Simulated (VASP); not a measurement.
# Ti (Fmmm) in VASP: single point with r2SCAN

Aim: the single point of Ti with r2SCAN.

Program: VASP 6.6.1. These are calculated values, not measurements. Logs are shortened: lines on timing, memory, paths and dates and some standing lists are left out, and cuts for length are marked.

### Step 1. The cell of the first run

The structure is orthorhombic, space group Fmmm (No. 69). Conventional cell: a = 3.870 Å, b = 3.903 Å, c = 9.805 Å, α = 90.00°, β = 90.00°, γ = 90.00°. Within 3.6 Å of Ti (site symmetry mm2) lie 9 Ti at 2.75 to 2.95 Å.

### Step 2. Single point, r2SCAN

File POSCAR:

```
Ti
1.0
    0.0000000000      1.9514144783      4.9025070089
    1.9350359192      0.0000000000      4.9025070089
    1.9350359192      1.9514144783      0.0000000000
Ti
2
Direct
    0.8493496686      0.8493496686      0.1506503314
    0.1506503314      0.1506503314      0.8493496686
```

File INCAR.step1:

```
SYSTEM = Ti
ALGO     = Normal         ! electronic algorithm
EDIFF    = 1E-4           ! SCF threshold, eV
ENCUT    = 520            ! plane-wave cutoff, eV
GGA      = PE             ! functional
ISMEAR   = 0              ! smearing method
LASPH    = .True.         ! aspherical terms in the spheres
LCHARG   = .False.        ! write CHGCAR
LREAL    = .False.        ! projectors in reciprocal space
LWAVE    = .True.         ! write WAVECAR
NBANDS   = 19             ! bands
NELM     = 100            ! most SCF steps
PREC     = Accurate       ! precision mode
SIGMA    = 0.1            ! smearing width, eV
```

File INCAR.step2:

```
SYSTEM = Ti
ALGO     = Normal         ! electronic algorithm
EDIFF    = 1E-7           ! SCF threshold, eV
ENCUT    = 520            ! plane-wave cutoff, eV
ISIF     = 2              ! what is computed and relaxed
ISMEAR   = 0              ! smearing method
ISTART   = 1            
LASPH    = .True.         ! aspherical terms in the spheres
LCHARG   = .False.        ! write CHGCAR
LMIXTAU  = .True.       
LREAL    = .False.        ! projectors in reciprocal space
LWAVE    = .False.        ! write WAVECAR
METAGGA  = R2SCAN         ! meta-GGA
NBANDS   = 19             ! bands
NELM     = 100            ! most SCF steps
PREC     = Accurate       ! precision mode
SIGMA    = 0.1            ! smearing width, eV
```

File KPOINTS:

```
k-points
0
Gamma
  20 20 20
  0 0 0
```

Potentials or basis: VASP PAW PBE potentials, release 64 (Ti_sv).

Run with:

```
cat potpaw_PBE.64/Ti_sv/POTCAR > POTCAR
cp INCAR.step1 INCAR
mpirun -np 1 vasp_std > vasp.out
cp INCAR.step2 INCAR
mpirun -np 1 vasp_std > vasp.out
```

OUTCAR:

```text
SYSTEM = Ti
   EDIFF = 1E-7
   ENCUT = 520
   ISIF = 2
   ISMEAR = 0
   ISTART = 1
   LASPH = .True.
   LREAL = .False.
   METAGGA = R2SCAN
   NELM = 100
   PREC = Accurate

 ion  position               nearest neighbor table
   1  0.849  0.849  0.151-   2 2.75   2 2.75   2 2.76   2 2.76
   2  0.151  0.151  0.849-   1 2.75   1 2.75   1 2.76   1 2.76

  LATTYP: Found a face centered orthorhombic cell.
 ALAT       =     3.8700718384
 B/A-ratio  =     1.0084642145
 C/A-ratio  =     2.5335483234

  Lattice vectors:

 A1 = (   0.0000000000,   1.9514144783,   4.9025070089)
 A2 = (   1.9350359192,   0.0000000000,   4.9025070089)
 A3 = (   1.9350359192,   1.9514144783,   0.0000000000)

Analysis of symmetry for initial positions (statically):
=====================================================================
 Subroutine PRICEL returns:
 Original cell was already a primitive cell.

 Routine SETGRP: Setting up the symmetry group for a
 face centered orthorhombic supercell.

 Subroutine GETGRP returns: Found  8 space group operations
 (whereof  8 operations were pure point group operations)
 out of a pool of  8 trial point group operations.

The static configuration has the point symmetry D_2h.

Analysis of symmetry for dynamics (positions and initial velocities):
=====================================================================
 Subroutine PRICEL returns:
 Original cell was already a primitive cell.

 Routine SETGRP: Setting up the symmetry group for a
 face centered orthorhombic supercell.

 Subroutine GETGRP returns: Found  8 space group operations
 (whereof  8 operations were pure point group operations)
 out of a pool of  8 trial point group operations.

The dynamic configuration has the point symmetry D_2h.

 Subroutine INISYM returns: Found  8 space group operations
 (whereof  8 operations are pure point group operations),
 and found     1 'primitive' translations

----------------------------------------------------------------------------------------

                                     Primitive cell

  volume of cell :      37.0243

  direct lattice vectors                    reciprocal lattice vectors
     0.000000000  1.951414478  4.902507009    -0.258393136  0.256224398  0.101988635
     1.935035919  0.000000000  4.902507009     0.258393136 -0.256224398  0.101988635
     1.935035919  1.951414478  0.000000000     0.258393136  0.256224398 -0.101988635

  length of vectors
     5.276608138  5.270572927  2.748159834     0.377914854  0.377914854  0.377914854

[... 79 lines left out ...]
   NELM   =    100;   NELMIN=  2; NELMDL=  0     # of ELM steps
   EDIFF  = 0.1E-06   stopping-criterion for ELM
   LREAL  =      F    real-space projection
   EDIFFG = 0.1E-05   stopping-criterion for IOM
   NSW    =      0    number of steps for IOM
   IBRION =     -1    ionic relax: 0-MD 1-quasi-New 2-CG
   NFREE  =      0    steps in history (QN), initial steepest desc. (CG)
   ISIF   =      2    stress and relaxation
   ISYM   =      2    0-nonsym 1-usesym 2-fastsym
   POTIM  = 0.5000    time-step for ionic-motion
   TEBEG  =    0.0;   TEEND  =   0.0 temperature during run
   PSTRESS=    0.0 pullay stress
   NELECT =      24.0000    total number of electrons
   NUPDOWN=      -1.0000    fix difference up-down
   EMIN   =  10.00;   EMAX   =-10.00  energy-range for DOS
   EFERMI =   0.00;   METHOD = LEGACY
   ISMEAR =     0;   SIGMA  =   0.10  broadening in eV -4-tet -1-fermi 0-gaus
   EFERMI_NEDOS =   21; number of points for ismear=-14 and -15
   IALGO  =     38    algorithm
   IMIX   =      4    mixing-type and parameters
     AMIX     =   0.40;   BMIX     =  1.00
     AMIX_MAG =   1.60;   BMIX_MAG =  1.00
  volume/ion in A,a.u.               =      18.51       124.93
  Fermi-wavevector in a.u.,A,eV,Ry     =   1.416825  2.677412 27.312255  2.007394
  Thomas-Fermi vector in A             =   2.538119
   LORBIT       =      0    0 simple, 1 ext, 2 COOP (PROOUT), +10 PAW based schemes
   METAGGA = R2SCAN    functional components
   LHFCALC =     F    Hartree Fock is set to
   AEXX    =    0.0000 exact exchange contribution
   IVDW    =     0    specifies the selected vdW correction
   LEPSILON=     F    determine dielectric tensor
   LRPA    =     F    only Hartree local field effects (RPA)
 non-spin polarized calculation
 Gauss-broadening in eV      SIGMA  =   0.10
  energy-cutoff  :      520.00
  volume of cell :       37.02
 maximum number of plane-waves:      1018
   NGX = 19   NGY = 19   NGZ = 11

 number of electron      23.9999993 magnetization

 Free energy of the ion-electron system (eV)
  ---------------------------------------------------
  ext. energy  EPLUGINS =         0.00000000
  ---------------------------------------------------
  free energy    TOTEN  =       -25.41142555 eV

  energy without entropy =      -25.40601258  energy(sigma->0) =      -25.40871907

 E-fermi :   7.6393     XC(G=0): -11.9164

 val. band max:        7.6389202495   @ k =  -0.1500   0.4500   0.4000
 cond. band min:       7.6395183036   @ k =  -0.3000   0.2000  -0.0000
 fundamental gap:      0.0005980541
 Fermi energy:         7.6393053002

 k-point     1 :       0.0000    0.0000    0.0000
  band No.  band energies     occupation
      1     -51.4755      2.00000
      2     -51.2982      2.00000
      3     -26.9297      2.00000
      4     -26.3923      2.00000
      5     -26.3839      2.00000
      6     -26.2288      2.00000
[... 505 lines left out ...]
      6     -26.2890      2.00000
[... 11 lines left out ...]
     18      11.0073      0.00000
     19      11.2951      0.00000

 [... further k-points ...]

------------------------ aborting loop because EDIFF is reached ----------------------------------------

  FORCE on cell =-STRESS in cart. coord.  units (eV):
  Direction    XX          YY          ZZ          XY          YZ          ZX
  --------------------------------------------------------------------------------------
  -------------------------------------------------------------------------------------
  Total        0.0905851      0.0840261      0.0549338      0.0000000      0.0000000      0.0000000
  in kB        3.9199517      3.6361192      2.3771857      0.0000000      0.0000000      0.0000000
  external PRESSURE =       3.3110855 kB  Pullay stress =       0.0000000 kB

 VOLUME and BASIS-vectors are now :
 -----------------------------------------------------------------------------
  energy-cutoff  :      520.00
  volume of cell :       37.02
      direct lattice vectors                 reciprocal lattice vectors
     0.000000000  1.951414478  4.902507009    -0.258393136  0.256224398  0.101988635
     1.935035919  0.000000000  4.902507009     0.258393136 -0.256224398  0.101988635
     1.935035919  1.951414478  0.000000000     0.258393136  0.256224398 -0.101988635

 POSITION                                       TOTAL-FORCE (eV/Angst)
 -----------------------------------------------------------------------------------
      1.93504      1.95141      8.32789         0.000000      0.000000      0.047824
      1.93504      1.95141      1.47713         0.000000      0.000000     -0.047824
 -----------------------------------------------------------------------------------
    total drift:                               -0.000000     -0.000000     -0.000000

  FREE ENERGIE OF THE ION-ELECTRON SYSTEM (eV)
  ---------------------------------------------------
  free  energy   TOTEN  =       -25.4114255541 eV

  energy  without entropy=      -25.4060125814  energy(sigma->0) =      -25.40871907
```

Wall time 1.6 h (1 thread of Oxide Virtual Turin-like, shared host); peak memory 0.68 GiB.

Results:

* Free energy: -25.4114 eV
* Pressure: 0.3 GPa
* Largest force: 0.048 eV/Å
* Band gap on the k mesh: zero (bands 12 and 13 overlap by 0.65 eV)

Forces in eV/Å, atoms in the order of the input:
```
Ti   0.000  0.000  0.048
Ti   0.000  0.000 -0.048
```

Caveat: the PAW data sets were made with another functional, which shifts forces and pressure a little.
